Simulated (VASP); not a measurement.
Input of a VASP 6.6.1 run:

Contents of POSCAR:

```
Ta3Se
1.0
    5.7455176082      0.0000000000      0.0000000000
   -2.8727588041      4.9757642066      0.0000000000
    0.0000000000      0.0000000000      4.9096151232
Ta Se
6 2
Direct
    0.8395058299      0.6790116598      0.2500000000
    0.1604941701      0.8395058299      0.7500000000
    0.3209883402      0.1604941701      0.2500000000
    0.1604941701      0.3209883402      0.7500000000
    0.8395058299      0.1604941701      0.2500000000
    0.6790116598      0.8395058299      0.7500000000
    0.3333333333      0.6666666667      0.2500000000
    0.6666666667      0.3333333333      0.7500000000
```

INCAR.step1

```
SYSTEM = Ta3Se
ALGO = Normal ; EDIFF = 1E-5
ENCUT = 550 ; GGA = PE
GGA_COMPAT = .False. ; ISMEAR = 0
LASPH = .True. ; LCHARG = .False.
LREAL = .False. ; LWAVE = .True.
NBANDS = 49 ; NELM = 120
PREC = Accurate ; SIGMA = 0.1
```

The input INCAR.step2:

```
SYSTEM = Ta3Se
ALGO = Normal ; EDIFF = 1E-6
ENCUT = 550 ; GGA_COMPAT = .False.
ISIF = 2 ; ISMEAR = 0
ISTART = 1 ; LASPH = .True.
LCHARG = .True. ; LELF = .True.
LMIXTAU = .True. ; LREAL = .False.
LVHAR = .True. ; LWAVE = .False.
METAGGA = R2SCAN ; NBANDS = 49
NELM = 120 ; PREC = Accurate
SIGMA = 0.1
```

File KPOINTS:

```
k-points
0
Gamma
  6 6 4
  0 0 0
```

Potentials or basis: VASP PAW PBE potentials, release 64 (Ta_pv, Se).

Command:

```console
$ cat potpaw_PBE.64/Ta_pv/POTCAR potpaw_PBE.64/Se/POTCAR > POTCAR
$ cp INCAR.step1 INCAR
$ mpirun -np 1 vasp_std > vasp.out
$ cp INCAR.step2 INCAR
$ mpirun -np 1 vasp_std > vasp.out
```

(1) What does it give for the pressure?

(2) Estimate the largest force.

(3) Predict the band gap on the k mesh.

Answers

(1) 0.6 GPa.

(2) 0.008 eV/Å.

(3) zero (bands 39 and 40 overlap by 1.21 eV).

Caveat: the PAW data sets were made with another functional, which shifts forces and pressure a little; spin-orbit coupling is left out, which moves the levels of the heavy elements.

Run time: the r2SCAN single point behind this (8 atoms in its input) took 16 min on one MPI rank of virtual AMD Turin. The host was shared with other jobs, which can slow a run.
